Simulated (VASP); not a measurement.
# PC30 (a cell with a defect) in VASP: single point with PBE

Aim: the single point of PC30 (a cell with a defect) with PBE.

All numbers are computed with VASP 6.6.1; they aren't measurements. Logs are shortened: lines on timing, memory, paths and dates and some standing lists are left out, and cuts for length are marked.

### 1 The cell of the first run

The cell holds a defect, 31 atoms: a = 6.186 Å, b = 6.186 Å, c = 6.186 Å, α = 109.47°, β = 109.47°, γ = 109.47°.

### 2 Single point, PBE

INCAR reads:

```
SYSTEM = PC30
ALGO     = Normal         ! electronic algorithm
EDIFF    = 1E-6           ! SCF threshold, eV
ENCUT    = 520            ! plane-wave cutoff, eV
GGA      = PE             ! functional
GGA_COMPAT= .FALSE.      
ISIF     = 2              ! what is computed and relaxed
ISMEAR   = -1             ! smearing method
LASPH    = .TRUE.         ! aspherical terms in the spheres
LCHARG   = .FALSE.        ! write CHGCAR
LREAL    = Auto         
LWAVE    = .FALSE.        ! write WAVECAR
NBANDS   = 84             ! bands
NELECT   = 124.0        
NELM     = 120            ! most SCF steps
PREC     = Accurate       ! precision mode
SIGMA    = 0.01           ! smearing width, eV
```

KPOINTS reads:

```
Automatic mesh
0
Gamma
  1 1 1
  0.25 0.25 0.25
```

POSCAR reads:

```
PC30
1.0
   -3.5716218700      3.5716218700      3.5716218700
    3.5716218700     -3.5716218700      3.5716218700
    3.5716218700      3.5716218700     -3.5716218700
C P
30 1
Direct
    0.0043963472      0.0058887034      0.0037839391
    0.0043900491      0.2525851090      0.7570519158
    0.0027396059      0.5016415876      0.5058379590
    0.0027726651      0.7547100833      0.2527998371
    0.2529484496      0.0012454011      0.7524057972
    0.2534250011      0.2510206368      0.5058754911
    0.2534197836      0.7546249609      0.0021089783
    0.4926163761      0.0055162532      0.4920317990
    0.5064591945      0.2509110541      0.2527953875
    0.5064652501      0.5015893435      0.0021300483
    0.4926099373      0.7408568051      0.7566866959
    0.7530438066      0.0012303376      0.2523598488
    0.7577032962      0.2526377467      0.0037894723
    0.7530300741      0.5011624348      0.7524200562
    0.7572602233      0.7407728397      0.4920073757
   -0.0016795822     -0.0001963795      0.7510013302
    0.0029916485      0.2512163655      0.5024453917
   -0.0012095048      0.5116969595      0.2627981301
    0.0030072936      0.7512901701      0.0023807711
    0.2495812994      0.0015304653      0.5020039818
    0.2634433046      0.2469602848      0.2627930345
    0.2634125974      0.5115731368     -0.0019052030
    0.2495559807      0.7508427816      0.7526472347
    0.5026472319      0.0014742501      0.2489575383
    0.5030896422      0.2512019674      0.0023949903
    0.5026237970      0.4978242654      0.7527134236
    0.7516395482     -0.0001275031     -0.0022459560
    0.7516348072      0.2465607621      0.7510207239
    0.7532559299      0.4977494146      0.5020056444
    0.7532890120      0.7508094803      0.2489646151
    0.3780169376      0.6262378345      0.3774062582
```

Potentials or basis: VASP PAW PBE potentials, release 64 (C, P).

Command:

```
$ cat potpaw_PBE.64/C/POTCAR potpaw_PBE.64/P/POTCAR > POTCAR
$ mpirun -np 1 vasp_std > vasp.out
```

OUTCAR:

```text
SYSTEM = PC30
   EDIFF = 1E-6
   ENCUT = 520
   GGA = PE
   ISIF = 2
   ISMEAR = -1
   LASPH = .TRUE.
   LREAL = Auto
   NELECT = 124.0
   NELM = 120
   PREC = Accurate

 ion  position               nearest neighbor table
   1  0.004  0.006  0.004-  16 1.54  27 1.54  21 1.57  19 1.57
   2  0.004  0.253  0.757-  28 1.54  16 1.54  22 1.57  17 1.57
   3  0.003  0.502  0.506-  18 1.52  29 1.53  23 1.53  17 1.54
   4  0.003  0.755  0.253-  18 1.52  30 1.53  20 1.53  19 1.54
   5  0.253  0.001  0.752-  23 1.54  20 1.54  25 1.55  16 1.57
   6  0.253  0.251  0.506-  21 1.52  20 1.53  26 1.53  17 1.54
[... 22 lines left out ...]
  29  0.753  0.498  0.502-  15 1.52   3 1.53   9 1.53  14 1.54
  30  0.753  0.751  0.249-  15 1.52   4 1.53  10 1.53  12 1.54
  31  0.378  0.626  0.377-  18 1.99  15 1.99   8 1.99  11 1.99  21 1.99  22 1.99

  LATTYP: Found a body centered cubic cell.
 ALAT       =     7.1432437400

  Lattice vectors:

 A1 = (  -3.5716218700,   3.5716218700,   3.5716218700)
 A2 = (   3.5716218700,  -3.5716218700,   3.5716218700)
 A3 = (   3.5716218700,   3.5716218700,  -3.5716218700)

Analysis of symmetry for initial positions (statically):
=====================================================================
 Subroutine PRICEL returns:
 Original cell was already a primitive cell.

 Routine SETGRP: Setting up the symmetry group for a
 body centered cubic supercell.

 Subroutine GETGRP returns: Found  1 space group operations
 (whereof  1 operations were pure point group operations)
 out of a pool of 48 trial point group operations.

The static configuration has the point symmetry C_1 .

Analysis of symmetry for dynamics (positions and initial velocities):
=====================================================================
 Subroutine PRICEL returns:
 Original cell was already a primitive cell.

 Routine SETGRP: Setting up the symmetry group for a
 body centered cubic supercell.

 Subroutine GETGRP returns: Found  1 space group operations
 (whereof  1 operations were pure point group operations)
 out of a pool of 48 trial point group operations.

The dynamic configuration has the point symmetry C_1 .

 Subroutine INISYM returns: Found  1 space group operations
 (whereof  1 operations are pure point group operations),
 and found     1 'primitive' translations

----------------------------------------------------------------------------------------

                                     Primitive cell

  volume of cell :     182.2453

  direct lattice vectors                    reciprocal lattice vectors
    -3.571621870  3.571621870  3.571621870     0.000000000  0.139992423  0.139992423
     3.571621870 -3.571621870  3.571621870     0.139992423  0.000000000  0.139992423
     3.571621870  3.571621870 -3.571621870     0.139992423  0.139992423  0.000000000

  length of vectors
     6.186230544  6.186230544  6.186230544     0.197979183  0.197979183  0.197979183

  position of ions in fractional coordinates (direct lattice)
     0.004396347  0.005888703  0.003783939
     0.004390049  0.252585109  0.757051916
     0.002739606  0.501641588  0.505837959
     0.002772665  0.754710083  0.252799837
     0.252948450  0.001245401  0.752405797
     0.253425001  0.251020637  0.505875491
[... 23 lines left out ...]
     0.753289012  0.750809480  0.248964615
     0.378016938  0.626237835  0.377406258

  ion indices of the primitive-cell ions
   primitive index   ion index
                 1           1
                 2           2
                 3           3
                 4           4
                 5           5
                 6           6
[... 23 lines left out ...]
                30          30
                31          31

----------------------------------------------------------------------------------------

 KPOINTS: Automatic mesh

Automatic generation of k-mesh.
 Grid dimensions read from file:
 generate k-points for:    1    1    1

 Generating k-lattice:

  Cartesian coordinates                     Fractional coordinates (reciprocal lattice)
     0.000000000  0.139992423  0.139992423     1.000000000  0.000000000  0.000000000
     0.139992423  0.000000000  0.139992423     0.000000000  1.000000000  0.000000000
     0.139992423  0.139992423  0.000000000     0.000000000  0.000000000  1.000000000

  Length of vectors
     0.197979183  0.197979183  0.197979183

  Shift w.r.t. Gamma in fractional coordinates (k-lattice)
     0.250000000  0.250000000  0.250000000

 Subroutine IBZKPT returns following result:
 ===========================================

 Found      1 irreducible k-points:

 Following reciprocal coordinates:
            Coordinates               Weight
  0.250000  0.250000  0.250000      2.000000
   k-points           NKPTS =      1   k-points in BZ     NKDIM =      1   number of bands    NBANDS=     84
   number of dos      NEDOS =    301   number of ions     NIONS =     31
   total plane-waves  NPLWV = 110592
   dimension x,y,z NGX =    48 NGY =   48 NGZ =   48
   dimension x,y,z NGXF=    96 NGYF=   96 NGZF=   96
   ions per type =              30   1
   NGX,Y,Z   is equivalent  to a cutoff of  12.90, 12.90, 12.90 a.u.
   NGXF,Y,Z  is equivalent  to a cutoff of  25.80, 25.80, 25.80 a.u.
 SYSTEM =  PC30
   PREC   = accura    normal or accurate (medium, high low for compatibility)
   ISTART =      0    job   : 0-new  1-cont  2-samecut
   ICHARG =      2    charge: 1-file 2-atom 10-const
   ISPIN  =      1    spin polarized calculation?
   LNONCOLLINEAR =      F non collinear calculations
   LSORBIT =      F    spin-orbit coupling
   LASPH  =      T    aspherical Exc in radial PAW
   ENCUT  =  520.0 eV  38.22 Ry    6.18 a.u.  11.50 11.50 11.50*2*pi/ulx,y,z
   NELM   =    120;   NELMIN=  2; NELMDL= -5     # of ELM steps
   EDIFF  = 0.1E-05   stopping-criterion for ELM
   LREAL  =      T    real-space projection
   EDIFFG = 0.1E-04   stopping-criterion for IOM
   NSW    =      0    number of steps for IOM
   IBRION =     -1    ionic relax: 0-MD 1-quasi-New 2-CG
   NFREE  =      0    steps in history (QN), initial steepest desc. (CG)
   ISIF   =      2    stress and relaxation
   ISYM   =      2    0-nonsym 1-usesym 2-fastsym
   POTIM  = 0.5000    time-step for ionic-motion
   TEBEG  =    0.0;   TEEND  =   0.0 temperature during run
   PSTRESS=    0.0 pullay stress
   NELECT =     124.0000    total number of electrons
   NUPDOWN=      -1.0000    fix difference up-down
   EMIN   =  10.00;   EMAX   =-10.00  energy-range for DOS
   EFERMI =   0.00;   METHOD = LEGACY
   ISMEAR =    -1;   SIGMA  =   0.01  broadening in eV -4-tet -1-fermi 0-gaus
   EFERMI_NEDOS =   21; number of points for ismear=-14 and -15
   IALGO  =     38    algorithm
   IMIX   =      4    mixing-type and parameters
     AMIX     =   0.40;   BMIX     =  1.00
     AMIX_MAG =   1.60;   BMIX_MAG =  1.00
  volume/ion in A,a.u.               =       5.88        39.67
  Fermi-wavevector in a.u.,A,eV,Ry     =   1.439892  2.721001 28.208809  2.073289
  Thomas-Fermi vector in A             =   2.558697
   LORBIT       =      0    0 simple, 1 ext, 2 COOP (PROOUT), +10 PAW based schemes
   GGA     = PE    functional components
   LHFCALC =     F    Hartree Fock is set to
   AEXX    =    0.0000 exact exchange contribution
   IVDW    =     0    specifies the selected vdW correction
   LEPSILON=     F    determine dielectric tensor
   LRPA    =     F    only Hartree local field effects (RPA)
 non-spin polarized calculation
  energy-cutoff  :      520.00
  volume of cell :      182.25
 maximum number of plane-waves:      4904
 NGX is ok and might be reduce to    48

 number of electron     124.0000004 magnetization

 Free energy of the ion-electron system (eV)
  ---------------------------------------------------
  ext. energy  EPLUGINS =         0.00000000
  ---------------------------------------------------
  free energy    TOTEN  =      -281.11157475 eV

  energy without entropy =     -281.08384892  energy(sigma->0) =     -281.09771184

 E-fermi :   9.9117     XC(G=0): -13.1374

 val. band max:        9.9116985890   @ k =   0.2500   0.2500   0.2500
 cond. band min:       9.9117688155   @ k =   0.2500   0.2500   0.2500
 fundamental gap:      0.0000702265
 Fermi energy:         9.9117337022

 k-point     1 :       0.2500    0.2500    0.2500
  band No.  band energies     occupation
      1      -9.9732      2.00000
      2      -9.9729      2.00000
      3      -9.7921      2.00000
      4      -9.2841      2.00000
      5      -5.8530      2.00000
      6      -5.7643      2.00000
[... 66 lines left out ...]
     73      15.9932      0.00000
     74      16.3656      0.00000
 [bands above 74 left out]

------------------------ aborting loop because EDIFF is reached ----------------------------------------

  FORCE on cell =-STRESS in cart. coord.  units (eV):
  Direction    XX          YY          ZZ          XY          YZ          ZX
  --------------------------------------------------------------------------------------
  -------------------------------------------------------------------------------------
  Total       -7.4821211     -7.4085068     -7.4496829    -13.8081317    -13.7864843    -13.8223305
  in kB      -65.7777333    -65.1305661    -65.4925584   -121.3917269   -121.2014181   -121.5165533
  external PRESSURE =     -65.4669526 kB  Pullay stress =       0.0000000 kB

 VOLUME and BASIS-vectors are now :
 -----------------------------------------------------------------------------
  energy-cutoff  :      520.00
  volume of cell :      182.25
      direct lattice vectors                 reciprocal lattice vectors
    -3.571621870  3.571621870  3.571621870     0.000000000  0.139992423  0.139992423
     3.571621870 -3.571621870  3.571621870     0.139992423  0.000000000  0.139992423
     3.571621870  3.571621870 -3.571621870     0.139992423  0.139992423  0.000000000

 POSITION                                       TOTAL-FORCE (eV/Angst)
 -----------------------------------------------------------------------------------
      0.01884      0.00818      0.02322         0.008880      0.001868      0.007952
      3.59036      1.81744     -1.78609         0.009744      0.008450      0.000073
      3.58855      0.02477     -0.00520        -0.000973      0.007857     -0.012078
      3.58854     -1.78273      1.80254         0.003958     -0.013034      0.008519
      1.78832      3.58630     -1.77942         0.000255      0.003542      0.000618
      1.79821      1.81538     -0.00511        -0.002865      0.004201     -0.014617
[... 23 lines left out ...]
      0.88035      0.89806      4.48286        -0.001476     -0.011195      0.010460
      2.23450      0.46140      2.23887        -0.000523     -0.002741     -0.000268
 -----------------------------------------------------------------------------------
    total drift:                               -0.005709      0.107848      0.023697

  FREE ENERGIE OF THE ION-ELECTRON SYSTEM (eV)
  ---------------------------------------------------
  free  energy   TOTEN  =      -281.1115747495 eV

  energy  without entropy=     -281.0838489239  energy(sigma->0) =     -281.09771184
```

Wall time 99 s (1 thread of Intel Xeon 8481C, shared host); peak memory 0.32 GiB.

What came out:

```yaml
Free_energy: -281.1116 eV
Largest_force: 0.039 eV/Å
```

Forces on the atoms (eV/Å):
```
C    0.009  0.002  0.008
C    0.010  0.008  0.000
C   -0.001  0.008 -0.012
C    0.004 -0.013  0.009
C    0.000  0.004  0.001
C   -0.003  0.004 -0.015
C    0.014 -0.015  0.006
C   -0.019  0.020 -0.012
C   -0.013  0.000  0.013
C   -0.010  0.006  0.004
C   -0.018 -0.014  0.023
C   -0.003 -0.001  0.006
C   -0.002  0.011  0.006
C    0.001  0.004  0.001
C    0.026 -0.020 -0.009
C    0.004 -0.009 -0.003
C    0.004  0.007  0.001
C   -0.031  0.014 -0.003
C    0.002  0.003  0.004
C    0.017 -0.002 -0.007
C    0.017 -0.036  0.004
C    0.020  0.010 -0.028
C    0.014  0.001 -0.006
C   -0.003 -0.004  0.009
C    0.000  0.002  0.004
C   -0.012  0.015  0.001
C   -0.013 -0.005  0.002
C   -0.009  0.001 -0.009
C   -0.002  0.013 -0.006
C   -0.001 -0.011  0.010
P   -0.001 -0.003  0.000
```

Levels at points of the mesh, in eV from the Fermi level:
| k point | band 60 | band 61 | band 62 | band 63 | band 64 | band 65 |
| --- | --- | --- | --- | --- | --- | --- |
| (0.25, 0.25, 0.25) | -1.46 | -1.46 | 0.00 | 0.00 | 3.58 | 5.34 |

Caveat: the k points lie up to 1.24 Å⁻¹ apart, too coarse for converged energies, forces and pressures; the cell carries a net charge on a neutralising background, which shifts energy and pressure; the cell is charged against a uniform background, so pressure and absolute levels hang on convention.
